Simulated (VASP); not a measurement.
# Cs2HfAg6 (Fm-3m) in VASP: single point with r2SCAN

Aim: the single point of Cs2HfAg6 with r2SCAN.

Program: VASP 6.6.1. These are calculated values, not measurements. Logs are shortened: lines on timing, memory, paths and dates and some standing lists are left out, and cuts for length are marked.

## Step 1: The cell of the first run

The structure is cubic, space group Fm-3m (No. 225). The conventional cell has a = 9.870 Å, b = 9.870 Å, c = 9.870 Å, α = 90.00°, β = 90.00°, γ = 90.00°. Within 3.2 Å of Ag (site symmetry 4mm) lie 1 Hf at 2.41 Å. Hf (site symmetry m-3m) has 6 Ag at 2.41 Å within 3.2 Å. Within 4.6 Å of Cs (site symmetry -43m) lie 12 Ag at 3.49 Å and 4 Hf at 4.27 Å.

## Step 2: Single point, r2SCAN

Input file POSCAR:

```
Cs2HfAg6
1.0
    0.0000000000      4.9351650000      4.9351650000
    4.9351650000      0.0000000000      4.9351650000
    4.9351650000      4.9351650000      0.0000000000
Ag Hf Cs
6 1 2
Direct
    0.7563000000      0.2437000000      0.2437000000
    0.2437000000      0.7563000000      0.2437000000
    0.2437000000      0.7563000000      0.7563000000
    0.7563000000      0.2437000000      0.7563000000
    0.2437000000      0.2437000000      0.7563000000
    0.7563000000      0.7563000000      0.2437000000
    0.0000000000      0.0000000000      0.0000000000
    0.2500000000      0.2500000000      0.2500000000
    0.7500000000      0.7500000000      0.7500000000
```

Input file INCAR.step1:

```
SYSTEM = Cs2HfAg6
ALGO = Normal ; EDIFF = 1E-4
ENCUT = 520 ; GGA = PE
ISMEAR = -1 ; LASPH = .TRUE.
LCHARG = .FALSE. ; LREAL = .FALSE.
LWAVE = .TRUE. ; NBANDS = 57
NELM = 60 ; PREC = Accurate
SIGMA = 0.0562
```

Input file INCAR.step2:

```
SYSTEM = Cs2HfAg6
ALGO = Normal ; EDIFF = 1E-7
ENCUT = 520 ; ISIF = 2
ISMEAR = -1 ; ISTART = 1
LASPH = .TRUE. ; LCHARG = .FALSE.
LMIXTAU = .TRUE. ; LREAL = .FALSE.
LWAVE = .FALSE. ; METAGGA = R2SCAN
NBANDS = 57 ; NELM = 60
PREC = Accurate ; SIGMA = 0.0562
```

Input file KPOINTS:

```
k-points
0
G
  6 6 6
  0 0 0
```

Potentials or basis: VASP PAW PBE potentials, release 64 (Ag, Hf_pv, Cs_sv).

The run is started by

```bash
> cat potpaw_PBE.64/Ag/POTCAR potpaw_PBE.64/Hf_pv/POTCAR potpaw_PBE.64/Cs_sv/POTCAR > POTCAR
> cp INCAR.step1 INCAR
> mpirun -np 1 vasp_std > vasp.out
> cp INCAR.step2 INCAR
> mpirun -np 1 vasp_std > vasp.out
```

OUTCAR:

```text
SYSTEM = Cs2HfAg6
   EDIFF = 1E-7
   ENCUT = 520
   ISIF = 2
   ISMEAR = -1
   ISTART = 1
   LASPH = .TRUE.
   LREAL = .FALSE.
   METAGGA = R2SCAN
   NELM = 60
   PREC = Accurate

 ion  position               nearest neighbor table
   1  0.756  0.244  0.244-   7 2.41   4 3.40   5 3.40   6 3.40   2 3.40   4 3.58   6 3.58   2 3.58
                             5 3.58
   2  0.244  0.756  0.244-   7 2.41   3 3.40   5 3.40   6 3.40   1 3.40   3 3.58   6 3.58   1 3.58
                             5 3.58
   3  0.244  0.756  0.756-   7 2.41   4 3.40   5 3.40   6 3.40   2 3.40   4 3.58   6 3.58   2 3.58
                             5 3.58
   4  0.756  0.244  0.756-   7 2.41   3 3.40   5 3.40   6 3.40   1 3.40   6 3.58   1 3.58   3 3.58
                             5 3.58
   5  0.244  0.244  0.756-   7 2.41   2 3.40   3 3.40   4 3.40   1 3.40   1 3.58   3 3.58   2 3.58
                             4 3.58
   6  0.756  0.756  0.244-   7 2.41   2 3.40   3 3.40   4 3.40   1 3.40   4 3.58   1 3.58   3 3.58
                             2 3.58
   7  0.000  0.000  0.000-   1 2.41   2 2.41   3 2.41   4 2.41   5 2.41   6 2.41
   8  0.250  0.250  0.250-
   9  0.750  0.750  0.750-

  LATTYP: Found a face centered cubic cell.
 ALAT       =     9.8703300000

  Lattice vectors:

 A1 = (   0.0000000000,   4.9351650000,   4.9351650000)
 A2 = (   4.9351650000,   0.0000000000,   4.9351650000)
 A3 = (   4.9351650000,   4.9351650000,   0.0000000000)

Analysis of symmetry for initial positions (statically):
=====================================================================
 Subroutine PRICEL returns:
 Original cell was already a primitive cell.

 Routine SETGRP: Setting up the symmetry group for a
 face centered cubic supercell.

 Subroutine GETGRP returns: Found 48 space group operations
 (whereof 48 operations were pure point group operations)
 out of a pool of 48 trial point group operations.

The static configuration has the point symmetry O_h .

Analysis of symmetry for dynamics (positions and initial velocities):
=====================================================================
 Subroutine PRICEL returns:
 Original cell was already a primitive cell.

 Routine SETGRP: Setting up the symmetry group for a
 face centered cubic supercell.

 Subroutine GETGRP returns: Found 48 space group operations
 (whereof 48 operations were pure point group operations)
 out of a pool of 48 trial point group operations.

The dynamic configuration has the point symmetry O_h .

 Subroutine INISYM returns: Found 48 space group operations
 (whereof 48 operations are pure point group operations),
 and found     1 'primitive' translations

----------------------------------------------------------------------------------------

                                     Primitive cell

  volume of cell :     240.4003

  direct lattice vectors                    reciprocal lattice vectors
     0.000000000  4.935165000  4.935165000    -0.101313735  0.101313735  0.101313735
     4.935165000  0.000000000  4.935165000     0.101313735 -0.101313735  0.101313735
     4.935165000  4.935165000  0.000000000     0.101313735  0.101313735 -0.101313735

  length of vectors
     6.979377276  6.979377276  6.979377276     0.175480537  0.175480537  0.175480537

  position of ions in fractional coordinates (direct lattice)
     0.756300000  0.243700000  0.243700000
     0.243700000  0.756300000  0.243700000
     0.243700000  0.756300000  0.756300000
     0.756300000  0.243700000  0.756300000
     0.243700000  0.243700000  0.756300000
     0.756300000  0.756300000  0.243700000
     0.000000000  0.000000000  0.000000000
     0.250000000  0.250000000  0.250000000
     0.750000000  0.750000000  0.750000000

  ion indices of the primitive-cell ions
   primitive index   ion index
                 1           1
                 2           2
                 3           3
                 4           4
                 5           5
                 6           6
                 7           7
                 8           8
                 9           9

----------------------------------------------------------------------------------------

 KPOINTS: k-points

Automatic generation of k-mesh.
 Grid dimensions read from file:
 generate k-points for:    6    6    6

 Generating k-lattice:

  Cartesian coordinates                     Fractional coordinates (reciprocal lattice)
    -0.016885623  0.016885623  0.016885623     0.166666667  0.000000000  0.000000000
     0.016885623 -0.016885623  0.016885623     0.000000000  0.166666667  0.000000000
     0.016885623  0.016885623 -0.016885623     0.000000000  0.000000000  0.166666667

  Length of vectors
     0.029246756  0.029246756  0.029246756

  Shift w.r.t. Gamma in fractional coordinates (k-lattice)
     0.000000000  0.000000000  0.000000000

 Subroutine IBZKPT returns following result:
 ===========================================

 Found     16 irreducible k-points:

 Following reciprocal coordinates:
            Coordinates               Weight
  0.000000  0.000000  0.000000      1.000000
  0.166667  0.000000  0.000000      8.000000
  0.333333  0.000000  0.000000      8.000000
  0.500000  0.000000  0.000000      4.000000
  0.166667  0.166667  0.000000      6.000000
  0.333333  0.166667  0.000000     24.000000
[... 8 lines left out ...]
 -0.333333  0.333333  0.166667     24.000000
 -0.333333  0.500000  0.166667     12.000000
   k-points           NKPTS =     16   k-points in BZ     NKDIM =     16   number of bands    NBANDS=     57
   number of dos      NEDOS =    301   number of ions     NIONS =      9
   total plane-waves  NPLWV = 157464
   dimension x,y,z NGX =    54 NGY =   54 NGZ =   54
   dimension x,y,z NGXF=   108 NGYF=  108 NGZF=  108
   ions per type =               6   1   2
   NGX,Y,Z   is equivalent  to a cutoff of  12.86, 12.86, 12.86 a.u.
   NGXF,Y,Z  is equivalent  to a cutoff of  25.73, 25.73, 25.73 a.u.
 SYSTEM =  Cs2HfAg6
   PREC   = accura    normal or accurate (medium, high low for compatibility)
   ISTART =      1    job   : 0-new  1-cont  2-samecut
   ICHARG =      0    charge: 1-file 2-atom 10-const
   ISPIN  =      1    spin polarized calculation?
   LNONCOLLINEAR =      F non collinear calculations
   LSORBIT =      F    spin-orbit coupling
   LASPH  =      T    aspherical Exc in radial PAW
   ENCUT  =  520.0 eV  38.22 Ry    6.18 a.u.  12.98 12.98 12.98*2*pi/ulx,y,z
   NELM   =     60;   NELMIN=  2; NELMDL=  0     # of ELM steps
   EDIFF  = 0.1E-06   stopping-criterion for ELM
   LREAL  =      F    real-space projection
   EDIFFG = 0.1E-05   stopping-criterion for IOM
   NSW    =      0    number of steps for IOM
   IBRION =     -1    ionic relax: 0-MD 1-quasi-New 2-CG
   NFREE  =      0    steps in history (QN), initial steepest desc. (CG)
   ISIF   =      2    stress and relaxation
   ISYM   =      2    0-nonsym 1-usesym 2-fastsym
   POTIM  = 0.5000    time-step for ionic-motion
   TEBEG  =    0.0;   TEEND  =   0.0 temperature during run
   PSTRESS=    0.0 pullay stress
   NELECT =      94.0000    total number of electrons
   NUPDOWN=      -1.0000    fix difference up-down
   EMIN   =  10.00;   EMAX   =-10.00  energy-range for DOS
   EFERMI =   0.00;   METHOD = LEGACY
   ISMEAR =    -1;   SIGMA  =   0.06  broadening in eV -4-tet -1-fermi 0-gaus
   EFERMI_NEDOS =   21; number of points for ismear=-14 and -15
   IALGO  =     38    algorithm
   IMIX   =      4    mixing-type and parameters
     AMIX     =   0.40;   BMIX     =  1.00
     AMIX_MAG =   1.60;   BMIX_MAG =  1.00
  volume/ion in A,a.u.               =      26.71       180.26
  Fermi-wavevector in a.u.,A,eV,Ry     =   1.197124  2.262236 19.498586  1.433106
  Thomas-Fermi vector in A             =   2.333047
   LORBIT       =      0    0 simple, 1 ext, 2 COOP (PROOUT), +10 PAW based schemes
   METAGGA = R2SCAN    functional components
   LHFCALC =     F    Hartree Fock is set to
   AEXX    =    0.0000 exact exchange contribution
   IVDW    =     0    specifies the selected vdW correction
   LEPSILON=     F    determine dielectric tensor
   LRPA    =     F    only Hartree local field effects (RPA)
 non-spin polarized calculation
  energy-cutoff  :      520.00
  volume of cell :      240.40
 maximum number of plane-waves:      6497
 NGX is ok and might be reduce to    54

 number of electron      93.9999991 magnetization

 Free energy of the ion-electron system (eV)
  ---------------------------------------------------
  ext. energy  EPLUGINS =         0.00000000
  ---------------------------------------------------
  free energy    TOTEN  =      -215.23702517 eV

  energy without entropy =     -215.21399962  energy(sigma->0) =     -215.22551239

 E-fermi :   4.4018     XC(G=0): -10.4435

 val. band max:        4.3815466329   @ k =   0.5000   0.5000   0.0000
 cond. band min:       4.4362336328   @ k =   0.3333   0.3333   0.0000
 fundamental gap:      0.0546869999
 Fermi energy:         4.4017773685

 k-point     1 :       0.0000    0.0000    0.0000
  band No.  band energies     occupation
      1     -27.9818      2.00000
      2     -27.9818      2.00000
      3     -27.9818      2.00000
      4     -17.8333      2.00000
      5     -17.7982      2.00000
      6      -4.6418      2.00000
[... 49 lines left out ...]
     56       8.5028      0.00000
     57       9.4440      0.00000

 k-point     2 :       0.1667    0.0000    0.0000
  band No.  band energies     occupation
      1     -27.9818      2.00000
      2     -27.9818      2.00000
      3     -27.9818      2.00000
      4     -17.8302      2.00000
      5     -17.7999      2.00000
      6      -4.6682      2.00000
[... 49 lines left out ...]
     56       8.4904      0.00000
     57       9.0876      0.00000

 k-point     3 :       0.3333    0.0000    0.0000
  band No.  band energies     occupation
      1     -27.9818      2.00000
      2     -27.9818      2.00000
      3     -27.9818      2.00000
      4     -17.8224      2.00000
      5     -17.8050      2.00000
      6      -4.7165      2.00000
[... 714 lines left out ...]
      1     -27.9818      2.00000
      2     -27.9818      2.00000
      3     -27.9818      2.00000
      4     -17.8123      2.00000
      5     -17.8123      2.00000
      6      -4.8331      2.00000
[... 49 lines left out ...]
     56       8.2855      0.00000
     57       8.8695      0.00000

 k-point    16 :      -0.3333    0.5000    0.1667
  band No.  band energies     occupation
      1     -27.9818      2.00000
      2     -27.9818      2.00000
      3     -27.9818      2.00000
      4     -17.8149      2.00000
      5     -17.8092      2.00000
      6      -4.8864      2.00000
[... 49 lines left out ...]
     56       8.3163      0.00000
     57       8.7017      0.00000

------------------------ aborting loop because EDIFF is reached ----------------------------------------

  FORCE on cell =-STRESS in cart. coord.  units (eV):
  Direction    XX          YY          ZZ          XY          YZ          ZX
  --------------------------------------------------------------------------------------
  -------------------------------------------------------------------------------------
  Total       18.6059485     18.6059485     18.6059485     -0.0000000     -0.0000000     -0.0000000
  in kB      124.0016229    124.0016229    124.0016229     -0.0000000     -0.0000000     -0.0000000
  external PRESSURE =     124.0016229 kB  Pullay stress =       0.0000000 kB

 VOLUME and BASIS-vectors are now :
 -----------------------------------------------------------------------------
  energy-cutoff  :      520.00
  volume of cell :      240.40
      direct lattice vectors                 reciprocal lattice vectors
     0.000000000  4.935165000  4.935165000    -0.101313735  0.101313735  0.101313735
     4.935165000  0.000000000  4.935165000     0.101313735 -0.101313735  0.101313735
     4.935165000  4.935165000  0.000000000     0.101313735  0.101313735 -0.101313735

 POSITION                                       TOTAL-FORCE (eV/Angst)
 -----------------------------------------------------------------------------------
      2.40540      4.93516      4.93516         3.411954      0.000000     -0.000000
      4.93516      2.40540      4.93516         0.000000      3.411954     -0.000000
      7.46493      4.93516      4.93516        -3.411954      0.000000     -0.000000
      4.93516      7.46493      4.93516         0.000000     -3.411954     -0.000000
      4.93516      4.93516      2.40540         0.000000      0.000000      3.411954
      4.93516      4.93516      7.46493         0.000000      0.000000     -3.411954
      0.00000      0.00000      0.00000         0.000000      0.000000     -0.000000
      2.46758      2.46758      2.46758         0.000000      0.000000     -0.000000
      7.40275      7.40275      7.40275         0.000000     -0.000000     -0.000000
 -----------------------------------------------------------------------------------
    total drift:                                0.000000      0.000000      0.000000

  FREE ENERGIE OF THE ION-ELECTRON SYSTEM (eV)
  ---------------------------------------------------
  free  energy   TOTEN  =      -215.2370251690 eV

  energy  without entropy=     -215.2139996167  energy(sigma->0) =     -215.22551239
```

It took 21 min on 1 thread of Intel Xeon 8481C, shared host; peak memory 0.56 GiB.

Results:

```
Free energy            : -215.2370 eV
Pressure               : 12.4 GPa
Largest force          : 3.412 eV/Å
Band gap on the k mesh : zero (bands 47 and 48 overlap by 0.22 eV)
```

Forces on the atoms (eV/Å):
```
Ag   3.412  0.000  0.000
Ag   0.000  3.412  0.000
Ag  -3.412  0.000  0.000
Ag   0.000 -3.412  0.000
Ag   0.000  0.000  3.412
Ag   0.000  0.000 -3.412
Hf   0.000  0.000  0.000
Cs   0.000  0.000  0.000
Cs   0.000  0.000  0.000
```

Caveat: the cell stands under pressure; the PAW data sets were made with another functional, which shifts forces and pressure a little; spin-orbit coupling is left out, which moves the levels of the heavy elements.

The gap in the log of VASP goes by the Fermi energy; the results here count the filled bands.